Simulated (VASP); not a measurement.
# Ga6AsP4 (a cell with a defect) in VASP: notebook, part 2 of 2

VASP 6.6.1. The steps go on from the part before.

## Step 3: Single point, PBE, collinear spin (atoms taken out, then relaxed in part)

Contents of INCAR:

```
SYSTEM = Ga6AsP4
PREC = Accurate
ENCUT = 520
EDIFF = 1E-7
ISMEAR = 0
SIGMA = 0.02
LREAL = .False.
LASPH = .True.
NELM = 150
ALGO = Normal
ISIF = 2
LWAVE = .False.
LCHARG = .True.
ISPIN = 2
MAGMOM = 0 0 0 0 0 0 1 0 0 0 0
LORBIT = 11
GGA = PE
LELF = .True.
LVHAR = .True.
NBANDS = 66
```

Contents of KPOINTS:

```
Automatic mesh
0
Gamma
  2 3 3
  0.5 0 0
```

Contents of POSCAR:

```
Ga6AsP4
1.0
    0.0000000000      0.0000000000      6.3938254255
    5.8216461915      3.3611289958      0.0000000000
   -5.8216461915      3.3611289958      0.0000000000
Ga As P
6 1 4
Direct
    0.4993751476      0.3333333333      1.0000000000
    0.5126294990      0.6666666667      0.6666666667
    0.4856957451      0.0000000000      0.3333333333
    0.9916948462      0.2881248301      0.3444484143
    0.9916948462      0.7229902509      0.0452085032
    0.9916948462     -0.0111150810      0.6103430825
    0.8847187286      0.3333333333      1.0000000000
    0.8836325753      0.6666666667      0.6666666667
    0.3762713685      0.3339223293      0.3364284147
    0.3762713685      0.6691727521     -0.0005889960
    0.3762713685     -0.0030950814      0.6641605812
```

Potentials or basis: VASP PAW PBE potentials, release 64 (Ga_d, As, P).

Started as:

```console
$ cat potpaw_PBE.64/Ga_d/POTCAR potpaw_PBE.64/As/POTCAR potpaw_PBE.64/P/POTCAR > POTCAR
$ mpirun -np 1 vasp_std > vasp.out
```

OUTCAR:

```text
SYSTEM = Ga6AsP4
   PREC = Accurate
   ENCUT = 520
   EDIFF = 1E-7
   ISMEAR = 0
   LREAL = .False.
   LASPH = .True.
   NELM = 150
   ISIF = 2
   ISPIN = 2
   LORBIT = 11
   GGA = PE

 ion  position               nearest neighbor table
   1  0.499  0.333  0.000-   9 2.39  11 2.39  10 2.39   7 2.46
   2  0.513  0.667  0.667-   8 2.37  10 2.39  11 2.39   9 2.39
   3  0.486  0.000  0.333-  11 2.34   9 2.34  10 2.34
   4  0.992  0.288  0.344-   8 2.48   9 2.48   7 2.57
   5  0.992  0.723  0.045-   8 2.48  10 2.48   7 2.57
   6  0.992  0.989  0.610-   8 2.48  11 2.48   7 2.57
   7  0.885  0.333  0.000-   1 2.46   4 2.57   6 2.57   5 2.57
   8  0.884  0.667  0.667-   2 2.37   6 2.48   5 2.48   4 2.48
   9  0.376  0.334  0.336-   3 2.34   1 2.39   2 2.39   4 2.48
  10  0.376  0.669  0.999-   3 2.34   1 2.39   2 2.39   5 2.48
  11  0.376  0.997  0.664-   3 2.34   1 2.39   2 2.39   6 2.48

  LATTYP: Found a hexagonal cell.
 ALAT       =     6.7222579916
 C/A-ratio  =     0.9511425229

  Lattice vectors:

 A1 = (   5.8216461915,   3.3611289958,   0.0000000000)
 A2 = (  -5.8216461915,   3.3611289958,   0.0000000000)
 A3 = (   0.0000000000,   0.0000000000,   6.3938254255)

Analysis of symmetry for initial positions (statically):
[... 881 lines left out ...]
 POSITION                                       TOTAL-FORCE (eV/Angst)
 -----------------------------------------------------------------------------------
      1.94055      1.12038      3.19292        -0.000000     -0.000000     -0.010722
      0.00000      4.48151      3.27766        -0.000000     -0.000000      0.000326
     -1.94055      1.12038      3.10545        -0.000000      0.000000     -0.015107
     -0.32790      2.12616      6.34072        -0.014111     -0.004748     -0.003730
      3.94581      2.58202      6.34072         0.002943      0.014594     -0.003730
      2.20374      5.37521      6.34072         0.011167     -0.009846     -0.003730
      1.94055      1.12038      5.65674        -0.000000      0.000000      0.008316
      0.00000      4.48151      5.64979        -0.000000     -0.000000      0.017655
     -0.01459      2.25314      2.40581        -0.013318     -0.003196      0.003574
     -1.92253      5.60833      2.40581         0.003891      0.013132      0.003574
      1.93712      5.58306      2.40581         0.009427     -0.009935      0.003574
 -----------------------------------------------------------------------------------
    total drift:                               -0.000000      0.000019     -0.000134

  FREE ENERGIE OF THE ION-ELECTRON SYSTEM (eV)
  ---------------------------------------------------
  free  energy   TOTEN  =       -45.4110267017 eV

  energy  without entropy=      -45.4072665419  energy(sigma->0) =      -45.40914662

 total charge

# of ion       s       p       d       tot
------------------------------------------
    1        0.863   0.797  10.001  11.661
    2        0.857   0.806  10.006  11.669
    3        0.914   0.721   9.991  11.626
    4        0.943   0.602   9.965  11.510
    5        0.943   0.602   9.965  11.510
    6        0.943   0.602   9.965  11.510
    7        1.246   1.486   0.027   2.758
    8        1.057   1.421   0.000   2.478
    9        1.032   1.480   0.000   2.512
   10        1.032   1.480   0.000   2.512
   11        1.032   1.480   0.000   2.512
--------------------------------------------------
tot         10.861  11.478  59.921  82.260

 magnetization (x)

# of ion       s       p       d       tot
------------------------------------------
    1       -0.000   0.002   0.001   0.003
    2       -0.000   0.002   0.001   0.002
    3        0.002   0.005   0.000   0.008
    4        0.024   0.013   0.001   0.037
    5        0.024   0.013   0.001   0.037
    6        0.024   0.013   0.001   0.037
    7        0.008   0.007   0.001   0.016
    8        0.008   0.008   0.000   0.015
    9        0.001   0.007   0.000   0.008
   10        0.001   0.007   0.000   0.008
   11        0.001   0.007   0.000   0.008
--------------------------------------------------
tot          0.092   0.082   0.004   0.178
```

Run time: 6.7 min. Hardware: 1 thread of Oxide Virtual Turin-like, shared host; peak memory 0.44 GiB.

What came out:

- Free energy: -45.4110 eV
- Pressure: -2.0 GPa
- Largest force: 0.018 eV/Å
- Net moment: 0.33 μB per cell
- Site moments: Ga +0.00, +0.01, +0.04 (each value once); As +0.02; P +0.01 μB
- Valence electrons inside the program's atomic spheres: Ga 11.66, 11.67, 11.63, 11.51 (each value once); As 2.76; P 2.48, 2.51 (each value once)

Forces on the atoms (eV/Å):
```
Ga   0.000  0.000 -0.011
Ga   0.000  0.000  0.000
Ga   0.000  0.000 -0.015
Ga  -0.014 -0.005 -0.004
Ga   0.003  0.015 -0.004
Ga   0.011 -0.010 -0.004
As   0.000  0.000  0.008
P    0.000  0.000  0.018
P   -0.013 -0.003  0.004
P    0.004  0.013  0.004
P    0.009 -0.010  0.004
```

Stress tensor (GPa, compression positive):
```
-2.01  0.00  0.00
 0.00 -2.01  0.00
 0.00  0.00 -1.92
```

Caveat: the k points lie up to 0.49 Å⁻¹ apart; the cell differs from its parent crystal (atoms taken out, then relaxed in part).
